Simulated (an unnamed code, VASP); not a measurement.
## Two plane-wave programs on Ba

```
CELL_PARAMETERS angstrom
-2.43991 2.43991 2.43991
2.43991 -2.43991 2.43991
2.43991 2.43991 -2.43991
ATOMIC_POSITIONS crystal
Ba 0.00000 0.00000 0.00000
```

Alike in both runs: task single point; functional PBEsol; k mesh 16 × 16 × 16; non-collinear spin, spin-orbit coupling.

|  | VASP | unnamed code |
| --- | --- | --- |
| version | VASP 6.6.1 | unnamed code |
| potentials or method | VASP PAW PBE potentials, release 64 (Ba_sv) | plane-wave PAW |
| plane-wave cutoff (eV) | 500 | 420 |
| occupations | methfessel-paxton of order 1, width 0.1 eV | cold, width 0.1 eV |
| valence electrons in the cell | 10 | 10 |

|  | VASP | unnamed code | unnamed code less VASP |
| --- | --- | --- | --- |
| pressure (GPa) | 0.1 | 0.0 | -0.06 |

VASP's potentials were made for PBE, not for PBEsol, and the unnamed code warns of the same on its side.

Cost of the runs:

- unnamed code: 4.8 s of wall time on 4 threads of an Arm Neoverse V1, started by `dft run input.yaml --threads 4 --pin off --max-ram 10240MiB --backend cpu --events-out ev --progress --plain --runs-dir out`.

Each time is that of a single run on a host shared with other jobs, which can slow it. A time includes anything else that the run computed. The unnamed code was a development build.
